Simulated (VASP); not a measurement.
Wanted: the native input for a VASP 6.6.1 run.

* Task: single point
* Functional: PBEsol
* Potentials or basis: VASP PAW PBE potentials, release 64 (Mg)
* Cutoff: 520 eV
* k mesh: 18 × 18 × 18
* Occupations: gaussian, width 0.15 eV
* Spin: no spin polarisation
* Dipole correction: no
* Further INCAR settings: ALGO = Normal; EDIFF = 1e-07; NBANDS = 7

The structure of Mg lies in POSCAR:

```
Mg
1.0
   -1.9070000000      1.9070000000      1.8339000000
    1.9070000000     -1.9070000000      1.8339000000
    1.9070000000      1.9070000000     -1.8339000000
Mg
1
Direct
    0.0000000000      0.0000000000      0.0000000000
```

These files were run (other wordings do the same):

INCAR

```
SYSTEM = Mg
PREC = Accurate ; ENCUT = 520
EDIFF = 1E-7 ; ISMEAR = 0
SIGMA = 0.15 ; LREAL = .False.
LASPH = .True. ; NELM = 60
ALGO = Normal ; ISIF = 2
LWAVE = .False. ; LCHARG = .True.
GGA = PS ; LELF = .True.
LVHAR = .True. ; NBANDS = 7
```

KPOINTS

```
regular mesh
0
Gamma
  18 18 18
  0 0 0
```

Potentials or basis: VASP PAW PBE potentials, release 64 (Mg).

Command:

```sh
$ cat potpaw_PBE.64/Mg/POTCAR > POTCAR
$ mpirun -np 1 vasp_std > vasp.out
```

It gave:

The pressure is -4.5 GPa. The band gap on the k mesh is zero (bands 1 and 2 overlap by 4.29 eV).

Caveat: the cell stands under tension; the PAW data sets were made with another functional, which shifts forces and pressure a little.

Run time: 31 s on 1 thread of Intel Xeon 8481C (shared host), peak memory 0.21 GiB.
